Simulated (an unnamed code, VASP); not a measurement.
**BaTe in VASP and in the unnamed code**

```
CELL_PARAMETERS angstrom
3.43666 3.43666 0.00000
-3.43666 3.43666 0.00000
0.00000 3.43666 3.47877
ATOMIC_POSITIONS crystal
Ba 0.00000 0.00000 0.00000
Te 0.50000 0.50000 0.00000
```

Change from the starting cell: film at in-plane strain -0.01.

Alike in both runs: task single point; functional PBEsol; k mesh 6 × 6 × 6; non-collinear spin, spin-orbit coupling.

|  | VASP | unnamed code |
| --- | --- | --- |
| version | VASP 6.6.1 | unnamed code |
| potentials or method | VASP PAW PBE potentials, release 64 (Ba_sv, Te), cutoff 520 eV | all-electron LAPW |
| occupations | gaussian, width 0.01 eV | fixed |

```tsv
	VASP	unnamed code	unnamed code less VASP
pressure (GPa)	1.0	0.6	-0.41
traceless stress, the component that is largest in VASP (GPa)	-0.63	-0.60	+0.036
```

VASP's potentials were made for PBE, not for PBEsol. The unnamed code ran all-electron here, and VASP with PAW potentials.

How long it took:

|  | VASP | unnamed code |
| --- | --- | --- |
| wall time | not given | 62 s |
| run on | 1 core | 1 thread |
| processor | virtual AMD Turin | Intel Xeon Platinum 8488C (Sapphire Rapids) |
| launch command | `mpirun -np 1 vasp_ncl > vasp.out` | `dft run input.yaml --threads 1 --pin off --max-ram 3072MiB --backend cpu --events-out ev --progress --plain --runs-dir out` |

Each time is that of a single run on a host shared with other jobs, which can slow it. A time includes anything else that the run computed. The unnamed code was a development build.
